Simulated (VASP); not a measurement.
# GaAs (F-43m) in VASP: notebook

GaAs is run at these levels: PBE; tasks: relaxation of cell and atoms, single point.

All numbers are computed with VASP 6.6.1; they aren't measurements. Logs are shortened: lines on timing, memory, paths and dates and some standing lists are left out, and cuts for length are marked.

### 1 The cell of the first run

It takes space group F-43m (No. 216, cubic). The conventional cell has a = 5.750 Å, b = 5.750 Å, c = 5.750 Å, α = 90.00°, β = 90.00°, γ = 90.00°. Within 3.3 Å of Ga (site symmetry -43m) lie 4 As at 2.49 Å. Within 3.3 Å of As (site symmetry -43m) lie 4 Ga at 2.49 Å.

### 2 Relaxation of cell and atoms, PBE

The input, INCAR:

```
SYSTEM = GaAs
PREC = Accurate ; ENCUT = 500
EDIFF = 1E-7 ; ISMEAR = 0
SIGMA = 0.01 ; LREAL = .False.
LASPH = .True. ; NELM = 120
ALGO = Normal ; ISIF = 3
LWAVE = .False. ; LCHARG = .False.
GGA = PE ; IBRION = 2
NSW = 100 ; EDIFFG = -0.002
GGA_COMPAT = .False. ; NELMIN = 4
```

The input, KPOINTS:

```
Automatic mesh
0
Gamma
  10 10 10
  0 0 0
```

The input, POSCAR:

```
GaAs
1.0
    0.0000000000      2.8750910500      2.8750910500
    2.8750910500      0.0000000000      2.8750910500
    2.8750910500      2.8750910500      0.0000000000
Ga As
1 1
Direct
    0.0000000000      0.0000000000      0.0000000000
    0.2500000000      0.2500000000      0.2500000000
```

Potentials or basis: VASP PAW PBE potentials, release 64 (Ga_d, As).

Command:

```sh
cat potpaw_PBE.64/Ga_d/POTCAR potpaw_PBE.64/As/POTCAR > POTCAR
mpirun -np 1 vasp_std > vasp.out
```

OUTCAR:

```text
SYSTEM = GaAs
   PREC = Accurate
   ENCUT = 500
   EDIFF = 1E-7
   ISMEAR = 0
   LREAL = .False.
   LASPH = .True.
   NELM = 120
   ISIF = 3
   GGA = PE
   IBRION = 2
   NSW = 100
   EDIFFG = -0.002
   NELMIN = 4

 ion  position               nearest neighbor table
   1  0.000  0.000  0.000-   2 2.49   2 2.49   2 2.49   2 2.49
   2  0.250  0.250  0.250-   1 2.49   1 2.49   1 2.49   1 2.49

  LATTYP: Found a face centered cubic cell.
 ALAT       =     5.7501821000

  Lattice vectors:

 A1 = (   0.0000000000,   2.8750910500,   2.8750910500)
 A2 = (   2.8750910500,   0.0000000000,   2.8750910500)
 A3 = (   2.8750910500,   2.8750910500,   0.0000000000)

Analysis of symmetry for initial positions (statically):
=====================================================================
 Subroutine PRICEL returns:
 Original cell was already a primitive cell.

 Routine SETGRP: Setting up the symmetry group for a
 face centered cubic supercell.

 Subroutine GETGRP returns: Found 24 space group operations
 (whereof 24 operations were pure point group operations)
 out of a pool of 48 trial point group operations.

The static configuration has the point symmetry T_d .

Analysis of symmetry for dynamics (positions and initial velocities):
=====================================================================
 Subroutine PRICEL returns:
 Original cell was already a primitive cell.

 Routine SETGRP: Setting up the symmetry group for a
 face centered cubic supercell.

 Subroutine GETGRP returns: Found 24 space group operations
 (whereof 24 operations were pure point group operations)
 out of a pool of 48 trial point group operations.

The dynamic configuration has the point symmetry T_d .

 Subroutine INISYM returns: Found 24 space group operations
 (whereof 24 operations are pure point group operations),
 and found     1 'primitive' translations

----------------------------------------------------------------------------------------

                                     Primitive cell

  volume of cell :      47.5319

  direct lattice vectors                    reciprocal lattice vectors
     0.000000000  2.875091050  2.875091050    -0.173907536  0.173907536  0.173907536
     2.875091050  0.000000000  2.875091050     0.173907536 -0.173907536  0.173907536
     2.875091050  2.875091050  0.000000000     0.173907536  0.173907536 -0.173907536

  length of vectors
     4.065992756  4.065992756  4.065992756     0.301216688  0.301216688  0.301216688

  position of ions in fractional coordinates (direct lattice)
     0.000000000  0.000000000  0.000000000
     0.250000000  0.250000000  0.250000000

  ion indices of the primitive-cell ions
   primitive index   ion index
                 1           1
                 2           2

----------------------------------------------------------------------------------------

 KPOINTS: Automatic mesh

Automatic generation of k-mesh.
 Grid dimensions read from file:
 generate k-points for:   10   10   10

 Generating k-lattice:

  Cartesian coordinates                     Fractional coordinates (reciprocal lattice)
    -0.017390754  0.017390754  0.017390754     0.100000000  0.000000000  0.000000000
     0.017390754 -0.017390754  0.017390754     0.000000000  0.100000000  0.000000000
     0.017390754  0.017390754 -0.017390754     0.000000000  0.000000000  0.100000000

  Length of vectors
     0.030121669  0.030121669  0.030121669

  Shift w.r.t. Gamma in fractional coordinates (k-lattice)
     0.000000000  0.000000000  0.000000000

 Subroutine IBZKPT returns following result:
 ===========================================

 Found     47 irreducible k-points:

 Following reciprocal coordinates:
            Coordinates               Weight
  0.000000  0.000000  0.000000      1.000000
  0.100000  0.000000  0.000000      8.000000
  0.200000  0.000000  0.000000      8.000000
  0.300000  0.000000  0.000000      8.000000
  0.400000  0.000000  0.000000      8.000000
  0.500000  0.000000  0.000000      4.000000
[... 16 lines left out ...]
  0.300000  0.300000  0.000000      6.000000
  0.400000  0.300000  0.000000     24.000000
 [... further k-points ...]
   k-points           NKPTS =     47   k-points in BZ     NKDIM =     47   number of bands    NBANDS=     13
   number of dos      NEDOS =    301   number of ions     NIONS =      2
   total plane-waves  NPLWV =  27000
   dimension x,y,z NGX =    30 NGY =   30 NGZ =   30
   dimension x,y,z NGXF=    60 NGYF=   60 NGZF=   60
   ions per type =               1   1
   NGX,Y,Z   is equivalent  to a cutoff of  12.27, 12.27, 12.27 a.u.
   NGXF,Y,Z  is equivalent  to a cutoff of  24.53, 24.53, 24.53 a.u.
 SYSTEM =  GaAs
   PREC   = accura    normal or accurate (medium, high low for compatibility)
   ISTART =      0    job   : 0-new  1-cont  2-samecut
   ICHARG =      2    charge: 1-file 2-atom 10-const
   ISPIN  =      1    spin polarized calculation?
   LNONCOLLINEAR =      F non collinear calculations
   LSORBIT =      F    spin-orbit coupling
   LASPH  =      T    aspherical Exc in radial PAW
   ENCUT  =  500.0 eV  36.75 Ry    6.06 a.u.   7.41  7.41  7.41*2*pi/ulx,y,z
   NELM   =    120;   NELMIN=  4; NELMDL= -5     # of ELM steps
   EDIFF  = 0.1E-06   stopping-criterion for ELM
   LREAL  =      F    real-space projection
   EDIFFG = -.2E-02   stopping-criterion for IOM
   NSW    =    100    number of steps for IOM
   IBRION =      2    ionic relax: 0-MD 1-quasi-New 2-CG
   NFREE  =      1    steps in history (QN), initial steepest desc. (CG)
   ISIF   =      3    stress and relaxation
   ISYM   =      2    0-nonsym 1-usesym 2-fastsym
   POTIM  = 0.5000    time-step for ionic-motion
   TEBEG  =    0.0;   TEEND  =   0.0 temperature during run
   PSTRESS=    0.0 pullay stress
   NELECT =      18.0000    total number of electrons
   NUPDOWN=      -1.0000    fix difference up-down
   EMIN   =  10.00;   EMAX   =-10.00  energy-range for DOS
   EFERMI =   0.00;   METHOD = LEGACY
   ISMEAR =     0;   SIGMA  =   0.01  broadening in eV -4-tet -1-fermi 0-gaus
   EFERMI_NEDOS =   21; number of points for ismear=-14 and -15
   IALGO  =     38    algorithm
   IMIX   =      4    mixing-type and parameters
     AMIX     =   0.40;   BMIX     =  1.00
     AMIX_MAG =   1.60;   BMIX_MAG =  1.00
  volume/ion in A,a.u.               =      23.77       160.38
  Fermi-wavevector in a.u.,A,eV,Ry     =   1.184415  2.238221 19.086796  1.402840
  Thomas-Fermi vector in A             =   2.320630
   LORBIT       =      0    0 simple, 1 ext, 2 COOP (PROOUT), +10 PAW based schemes
   GGA     = PE    functional components
   LHFCALC =     F    Hartree Fock is set to
   AEXX    =    0.0000 exact exchange contribution
   IVDW    =     0    specifies the selected vdW correction
   LEPSILON=     F    determine dielectric tensor
   LRPA    =     F    only Hartree local field effects (RPA)
 conjugate gradient relaxation of ions
 non-spin polarized calculation
 Gauss-broadening in eV      SIGMA  =   0.01
  energy-cutoff  :      500.00
  volume of cell :       47.53
 maximum number of plane-waves:      1243
 NGX is ok and might be reduce to    30

 number of electron      17.9999988 magnetization

 Free energy of the ion-electron system (eV)
  ---------------------------------------------------
  ext. energy  EPLUGINS =         0.00000000
  ---------------------------------------------------
  free energy    TOTEN  =        -8.27519915 eV

  energy without entropy =       -8.27519915  energy(sigma->0) =       -8.27519915

 E-fermi :   3.5628     XC(G=0):  -9.3615

 val. band max:        3.4674303428   @ k =   0.0000   0.0000   0.0000
 cond. band min:       3.6124014578   @ k =   0.0000   0.0000   0.0000
 fundamental gap:      0.1449711149
 Fermi energy:         3.5628258156

 k-point     1 :       0.0000    0.0000    0.0000
  band No.  band energies     occupation
      1     -11.2557      2.00000
      2     -11.2557      2.00000
      3     -11.2557      2.00000
      4     -11.1882      2.00000
      5     -11.1882      2.00000
      6      -8.9053      2.00000
      7       3.4674      2.00000
      8       3.4674      2.00000
      9       3.4674      2.00000
     10       3.6124      0.00000
     11       7.1823      0.00000
     12       7.1823      0.00000
     13       7.1823      0.00000

 k-point     2 :       0.1000    0.0000    0.0000
  band No.  band energies     occupation
      1     -11.2625      2.00000
      2     -11.2537      2.00000
      3     -11.2537      2.00000
      4     -11.1883      2.00000
      5     -11.1883      2.00000
      6      -8.7965      2.00000
      7       1.8985      2.00000
      8       3.3212      2.00000
      9       3.3212      2.00000
     10       4.6924      0.00000
     11       7.3897      0.00000
     12       7.4025      0.00000
     13       7.4025      0.00000

 k-point     3 :       0.2000    0.0000    0.0000
  band No.  band energies     occupation
      1     -11.2797      2.00000
      2     -11.2489      2.00000
      3     -11.2489      2.00000
      4     -11.1882      2.00000
      5     -11.1882      2.00000
      6      -8.4839      2.00000
      7       0.2135      2.00000
      8       3.0025      2.00000
      9       3.0025      2.00000
     10       4.8654      0.00000
     11       7.8403      0.00000
     12       7.8403      0.00000
     13       8.4339      0.00000
[... 305 lines left out ...]
 k-point    23 :       0.3000    0.3000    0.0000
  band No.  band energies     occupation
      1     -11.3208      2.00000
      2     -11.2292      2.00000
      3     -11.2292      2.00000
      4     -11.2008      2.00000
      5     -11.1811      2.00000
      6      -7.7054      2.00000
      7      -1.3256      2.00000
      8       1.5716      2.00000
      9       1.5716      2.00000
     10       5.2209      0.00000
     11       6.3349      0.00000
     12      10.6956      0.00000
     13      10.6956      0.00000

 k-point    24 :       0.4000    0.3000    0.0000
  band No.  band energies     occupation
      1     -11.3312      2.00000
      2     -11.2254      2.00000
      3     -11.2242      2.00000
      4     -11.2024      2.00000
      5     -11.1801      2.00000
      6      -7.3045      2.00000
      7      -2.0673      2.00000
      8       1.0526      2.00000
      9       1.3679      2.00000
     10       5.3517      0.00000
     11       6.2925      0.00000
     12      10.5384      0.00000
     13      11.1689      0.00000

 [... further k-points ...]
[... 5 lines left out ...]
  --------------------------------------------------------------------------------------
  -------------------------------------------------------------------------------------
  Total        0.0008231      0.0008231      0.0008231      0.0000000      0.0000000     -0.0000000
  in kB        0.0277457      0.0277457      0.0277457      0.0000000      0.0000000     -0.0000000
  external PRESSURE =       0.0277457 kB  Pullay stress =       0.0000000 kB

 VOLUME and BASIS-vectors are now :
 -----------------------------------------------------------------------------
  energy-cutoff  :      500.00
  volume of cell :       47.53
      direct lattice vectors                 reciprocal lattice vectors
     0.000000000  2.875091050  2.875091050    -0.173907536  0.173907536  0.173907536
     2.875091050  0.000000000  2.875091050     0.173907536 -0.173907536  0.173907536
     2.875091050  2.875091050  0.000000000     0.173907536  0.173907536 -0.173907536

 POSITION                                       TOTAL-FORCE (eV/Angst)
 -----------------------------------------------------------------------------------
      0.00000      0.00000      0.00000        -0.000000      0.000000      0.000000
      1.43755      1.43755      1.43755         0.000000     -0.000000     -0.000000
 -----------------------------------------------------------------------------------
    total drift:                                0.000000      0.000000      0.000000

  FREE ENERGIE OF THE ION-ELECTRON SYSTEM (eV)
  ---------------------------------------------------
  free  energy   TOTEN  =        -8.2751991488 eV

  energy  without entropy=       -8.2751991488  energy(sigma->0) =       -8.27519915

 reached required accuracy - stopping structural energy minimisation
```

Run time: 34 s. Hardware: 1 thread of Intel Xeon 8481C, shared host; peak memory 0.18 GiB.

What came out:

| Property | Result |
| --- | --- |
| Free energy | -8.2752 eV |
| Pressure after relaxing | 0.0 GPa |
| Band gap on the k mesh | 0.14 eV |

Final structure:
```
CELL_PARAMETERS angstrom
0.00000 2.87509 2.87509
2.87509 0.00000 2.87509
2.87509 2.87509 0.00000
ATOMIC_POSITIONS crystal
Ga 0.00000 0.00000 0.00000
As 0.25000 0.25000 0.25000
```

Caveat: the relaxation stopped at its first step, so nothing moved; semilocal functionals underestimate gaps, and a narrow one can read as zero.

### 3 Single point, PBE

The input, INCAR:

```
SYSTEM = GaAs
  ALGO = Normal
  EDIFF = 1E-6
  ENCUT = 500
  GGA = PE
  GGA_COMPAT = .False.
  ISIF = 2
  ISMEAR = 0
  LASPH = .True.
  LCHARG = .False.
  LREAL = .False.
  LWAVE = .False.
  NBANDS = 16
  NELM = 120
  PREC = Accurate
  SIGMA = 0.1
```

The input, KPOINTS:

```
k-points
0
Gamma
  6 6 6
  0 0 0
```

POSCAR is that of step 2.

Potentials or basis: VASP PAW PBE potentials, release 64 (Ga_d, As).

Command:

```sh
cat potpaw_PBE.64/Ga_d/POTCAR potpaw_PBE.64/As/POTCAR > POTCAR
mpirun -np 1 vasp_std > vasp.out
```

Wall time 13 s (1 thread of Intel Xeon 8481C, shared host); peak memory 0.17 GiB.

It converged, with:

```
Free energy            : -8.2510 eV
Pressure               : 0.0 GPa
Band gap on the k mesh : 0.14 eV
```

Levels at points of the mesh, in eV from the valence-band top:
```csv
k point,band 7,band 8,band 9,band 10,band 11,band 12
"(0.00, 0.00, 0.00)",0.00,0.00,0.00,0.14,3.71,3.71
"(0.50, 0.00, 0.00)",-6.38,-1.07,-1.07,0.86,4.61,4.61
"(0.50, 0.50, 0.00)",-6.59,-2.51,-2.51,1.55,1.67,9.76
```

Caveat: semilocal functionals underestimate gaps, and a narrow one can read as zero.
